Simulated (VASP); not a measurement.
# Sn (I4_1/amd) in VASP: single point with PBE

Aim: the single point of Sn with PBE.

Everything below comes from runs of VASP 6.6.1. Logs are shortened: lines on timing, memory, paths and dates and some standing lists are left out, and cuts for length are marked.

## (1) The cell of the first run

Symmetry: I4_1/amd, No. 141, tetragonal system. The conventional cell has a = 5.890 Å, b = 5.890 Å, c = 3.287 Å, α = 90.00°, β = 90.00°, γ = 90.00°. Within 4.0 Å of Sn (site symmetry -4m2) lie 10 Sn at 3.06 to 3.84 Å.

## (2) Single point, PBE

File INCAR:

```
PREC     = Accurate       # precision mode
ENCUT    = 500            # plane-wave cutoff, eV
EDIFF    = 1E-6           # SCF threshold, eV
ISMEAR   = 0              # smearing method
SIGMA    = 0.05           # smearing width, eV
LREAL    = F              # projectors in reciprocal space
LASPH    = T              # aspherical terms in the spheres
NELM     = 120            # most SCF steps
ALGO     = Normal         # electronic algorithm
ISIF     = 2              # what is computed and relaxed
LWAVE    = F              # write WAVECAR
LCHARG   = T              # write CHGCAR
GGA      = PE             # functional
LELF     = T              # ELF
LVHAR    = T            
NBANDS   = 21             # bands
GGA_COMPAT= F
```

File KPOINTS:

```
regular mesh
0
Gamma
  8 8 8
```

File POSCAR:

```
Sn
1.0
   -2.9450699447      2.9450699447      1.6435433893
    2.9450699447     -2.9450699447      1.6435433893
    2.9450699447      2.9450699447     -1.6435433893
Sn
2
Direct
    0.7500000000      0.2500000000      0.5000000000
    0.0000000000      0.0000000000      0.0000000000
```

Potentials or basis: VASP PAW PBE potentials, release 64 (Sn_d).

On the command line:

```sh
$ cat potpaw_PBE.64/Sn_d/POTCAR > POTCAR
$ mpirun -np 1 vasp_std > vasp.out
```

OUTCAR:

```text
PREC = Accurate
   ENCUT = 500
   EDIFF = 1E-6
   ISMEAR = 0
   LREAL = F
   LASPH = T
   NELM = 120
   ISIF = 2
   GGA = PE

 ion  position               nearest neighbor table
   1  0.750  0.250  0.500-   2 3.06   2 3.06   2 3.06   2 3.06
   2  0.000  0.000  0.000-   1 3.06   1 3.06   1 3.06   1 3.06

  LATTYP: Found a body centered tetragonal cell.
 ALAT       =     5.8901398894
 C/A-ratio  =     0.5580659951

  Lattice vectors:

 A1 = (  -2.9450699447,   2.9450699447,   1.6435433893)
 A2 = (   2.9450699447,  -2.9450699447,   1.6435433893)
 A3 = (   2.9450699447,   2.9450699447,  -1.6435433893)

Analysis of symmetry for initial positions (statically):
=====================================================================
 Subroutine PRICEL returns:
 Original cell was already a primitive cell.

 Routine SETGRP: Setting up the symmetry group for a
 body centered tetragonal supercell.

 Subroutine GETGRP returns: Found 16 space group operations
 (whereof  8 operations were pure point group operations)
 out of a pool of 16 trial point group operations.

The static configuration has the point symmetry D_2d.
 The point group associated with its full space group is D_4h.

Analysis of symmetry for dynamics (positions and initial velocities):
=====================================================================
 Subroutine PRICEL returns:
 Original cell was already a primitive cell.

 Routine SETGRP: Setting up the symmetry group for a
 body centered tetragonal supercell.

 Subroutine GETGRP returns: Found 16 space group operations
 (whereof  8 operations were pure point group operations)
 out of a pool of 16 trial point group operations.

The dynamic configuration has the point symmetry D_2d.
 The point group associated with its full space group is D_4h.

 Subroutine INISYM returns: Found 16 space group operations
 (whereof  8 operations are pure point group operations),
 and found     1 'primitive' translations

----------------------------------------------------------------------------------------

                                     Primitive cell

  volume of cell :      57.0207

  direct lattice vectors                    reciprocal lattice vectors
[... 79 lines left out ...]
   ISTART =      0    job   : 0-new  1-cont  2-samecut
   ICHARG =      2    charge: 1-file 2-atom 10-const
   ISPIN  =      1    spin polarized calculation?
   LNONCOLLINEAR =      F non collinear calculations
   LSORBIT =      F    spin-orbit coupling
   LASPH  =      T    aspherical Exc in radial PAW
   ENCUT  =  500.0 eV  36.75 Ry    6.06 a.u.   8.16  8.16  8.16*2*pi/ulx,y,z
   NELM   =    120;   NELMIN=  2; NELMDL= -5     # of ELM steps
   EDIFF  = 0.1E-05   stopping-criterion for ELM
   LREAL  =      F    real-space projection
   EDIFFG = 0.1E-04   stopping-criterion for IOM
   NSW    =      0    number of steps for IOM
   IBRION =     -1    ionic relax: 0-MD 1-quasi-New 2-CG
   NFREE  =      0    steps in history (QN), initial steepest desc. (CG)
   ISIF   =      2    stress and relaxation
   ISYM   =      2    0-nonsym 1-usesym 2-fastsym
   POTIM  = 0.5000    time-step for ionic-motion
   TEBEG  =    0.0;   TEEND  =   0.0 temperature during run
   PSTRESS=    0.0 pullay stress
   NELECT =      28.0000    total number of electrons
   NUPDOWN=      -1.0000    fix difference up-down
   EMIN   =  10.00;   EMAX   =-10.00  energy-range for DOS
   EFERMI =   0.00;   METHOD = LEGACY
   ISMEAR =     0;   SIGMA  =   0.05  broadening in eV -4-tet -1-fermi 0-gaus
   EFERMI_NEDOS =   21; number of points for ismear=-14 and -15
   IALGO  =     38    algorithm
   IMIX   =      4    mixing-type and parameters
     AMIX     =   0.40;   BMIX     =  1.00
     AMIX_MAG =   1.60;   BMIX_MAG =  1.00
  volume/ion in A,a.u.               =      28.51       192.40
  Fermi-wavevector in a.u.,A,eV,Ry     =   1.291566  2.440706 22.696471  1.668144
  Thomas-Fermi vector in A             =   2.423328
   LORBIT       =      0    0 simple, 1 ext, 2 COOP (PROOUT), +10 PAW based schemes
   GGA     = PE    functional components
   LHFCALC =     F    Hartree Fock is set to
   AEXX    =    0.0000 exact exchange contribution
   IVDW    =     0    specifies the selected vdW correction
   LEPSILON=     F    determine dielectric tensor
   LRPA    =     F    only Hartree local field effects (RPA)
 non-spin polarized calculation
 Gauss-broadening in eV      SIGMA  =   0.05
  energy-cutoff  :      500.00
  volume of cell :       57.02
 maximum number of plane-waves:      1458
 NGX is ok and might be reduce to    36

 number of electron      27.9999994 magnetization

 Free energy of the ion-electron system (eV)
  ---------------------------------------------------
  ext. energy  EPLUGINS =         0.00000000
  ---------------------------------------------------
  free energy    TOTEN  =        -7.60220347 eV

  energy without entropy =       -7.60086168  energy(sigma->0) =       -7.60153258

 E-fermi :   7.3869     XC(G=0): -10.0743

 val. band max:        7.2340301033   @ k =   0.3750   0.3750   0.0000
 cond. band min:       7.4002414009   @ k =  -0.3750   0.1250   0.0000
 fundamental gap:      0.1662112976
 Fermi energy:         7.3868930268

 k-point     1 :       0.0000    0.0000    0.0000
  band No.  band energies     occupation
      1     -14.2224      2.00000
      2     -14.1260      2.00000
      3     -14.1070      2.00000
      4     -14.0757      2.00000
      5     -13.9728      2.00000
      6     -13.9728      2.00000
[... 565 lines left out ...]
     20      15.4059      0.00000
     21      15.5441      0.00000

 [... further k-points ...]

------------------------ aborting loop because EDIFF is reached ----------------------------------------

  FORCE on cell =-STRESS in cart. coord.  units (eV):
  Direction    XX          YY          ZZ          XY          YZ          ZX
  --------------------------------------------------------------------------------------
  -------------------------------------------------------------------------------------
  Total       -0.1071863     -0.1071863      0.0489896      0.0000000      0.0000000      0.0000000
  in kB       -3.0117395     -3.0117395      1.3765186      0.0000000      0.0000000      0.0000000
  external PRESSURE =      -1.5489868 kB  Pullay stress =       0.0000000 kB

 VOLUME and BASIS-vectors are now :
 -----------------------------------------------------------------------------
  energy-cutoff  :      500.00
  volume of cell :       57.02
      direct lattice vectors                 reciprocal lattice vectors
    -2.945069945  2.945069945  1.643543389     0.000000000  0.169775255  0.304220748
     2.945069945 -2.945069945  1.643543389     0.169775255  0.000000000  0.304220748
     2.945069945  2.945069945 -1.643543389     0.169775255  0.169775255  0.000000000

 POSITION                                       TOTAL-FORCE (eV/Angst)
 -----------------------------------------------------------------------------------
      0.00000      2.94507      0.82177         0.000000     -0.000000      0.000000
      0.00000      0.00000      0.00000        -0.000000      0.000000     -0.000000
 -----------------------------------------------------------------------------------
    total drift:                               -0.000000      0.000000     -0.000000

  FREE ENERGIE OF THE ION-ELECTRON SYSTEM (eV)
  ---------------------------------------------------
  free  energy   TOTEN  =        -7.6022034741 eV

  energy  without entropy=       -7.6008616766  energy(sigma->0) =       -7.60153258
```

stdout:

```text
POSCAR found type information on POSCAR Sn
 POSCAR found :  1 types and       2 ions
 scaLAPACK will be used
 LDA part: xc-table for (Slater+PW92), standard interpolation
 POSCAR, INCAR and KPOINTS ok, starting setup
 FFT: planning ... GRIDC
 FFT: planning ... GRID_SOFT
 FFT: planning ... GRID
 WAVECAR not read
 entering main loop
```

Run time: 67 s. Hardware: 1 thread of Intel Xeon 8481C, shared host; peak memory 0.22 GiB.

Results:

| Property | Result |
| --- | --- |
| Free energy | -7.6022 eV |
| Pressure | -0.2 GPa |
| Band gap on the k mesh | zero (bands 14 and 15 overlap by 3.55 eV) |

Stress tensor (GPa, compression positive):
```
-0.30  0.00  0.00
 0.00 -0.30  0.00
 0.00  0.00  0.14
```

Levels at points of the mesh, in eV from the Fermi level:
| k point | band 12 | band 13 | band 14 | band 15 | band 16 | band 17 |
| --- | --- | --- | --- | --- | --- | --- |
| (0.00, 0.00, 0.00) | -3.55 | -1.77 | -1.77 | 3.12 | 6.15 | 6.15 |
| (0.50, 0.00, 0.00) | -5.34 | -2.30 | -1.51 | -1.16 | 2.25 | 2.76 |
| (0.50, 0.50, 0.00) | -8.60 | 0.70 | 0.70 | 1.66 | 1.66 | 5.45 |
| (0.50, 0.50, 0.50) | -7.33 | -4.52 | -4.52 | 4.45 | 4.45 | 9.19 |

Caveat: spin-orbit coupling is left out, which moves the levels of the heavy elements.

The gap in the log of VASP goes by the Fermi energy; the results here count the filled bands.